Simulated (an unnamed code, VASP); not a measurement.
# SbP in VASP and in the unnamed code

```
Sb P
1.0
     3.48306    0.00000    0.00000
     0.00000    3.48306    0.00000
     0.00000    0.00000    3.39026
Sb P
1 1
Direct
  0.50000 0.50000 0.50000
  0.00000 0.00000 0.00000
```

Alike in both runs: functional r2SCAN; k mesh 6 × 6 × 4; occupations gaussian, width 0.1 eV; no spin polarisation.

The unnamed code relaxed the structure, and its values are those at the end. VASP's run is a single point on that final structure, the one shown.

```csv
,VASP,unnamed code
version,VASP 6.6.1,unnamed code
potentials or method,"VASP PAW PBE potentials, release 64 (Sb, P)","scalar-relativistic, plane waves, PAW"
plane-wave cutoff (eV),520,500
valence electrons in the cell,10,20
```

The unnamed code gave:

* gap on the k mesh at the Fermi level (eV): none
* pressure (GPa): 0.0

What did VASP give for the same quantities?

gap on the k mesh at the Fermi level (eV): none; pressure (GPa): -0.2.

VASP's potentials were made for PBE, not for r2SCAN. A gap of «none» marks a metal or a gap that the smearing closes. VASP's potentials hold 10 valence electrons a cell and the unnamed code's 20, so a difference there can come from the potentials and not from the codes.

The k mesh is coarse, so the values compare programs but aren't converged. Spin-orbit coupling is off throughout.

How long it took:

|  | VASP | unnamed code |
| --- | --- | --- |
| wall time | not given | 13 s |
| run on | 1 core | 1 thread |
| processor | Intel Xeon 8259CL | AMD EPYC 9B45 (Zen 5) |
| launch command | `mpirun -np 1 vasp_std > vasp.out` | `dft run input.yaml --threads 1 --pin off --max-ram 2560MiB --backend cpu --events-out ev --progress --plain --runs-dir out` |

Each run was timed once on a shared host, so it is rough. The unnamed code's time covers its whole relaxation, of 10 steps. The unnamed code was a development build.
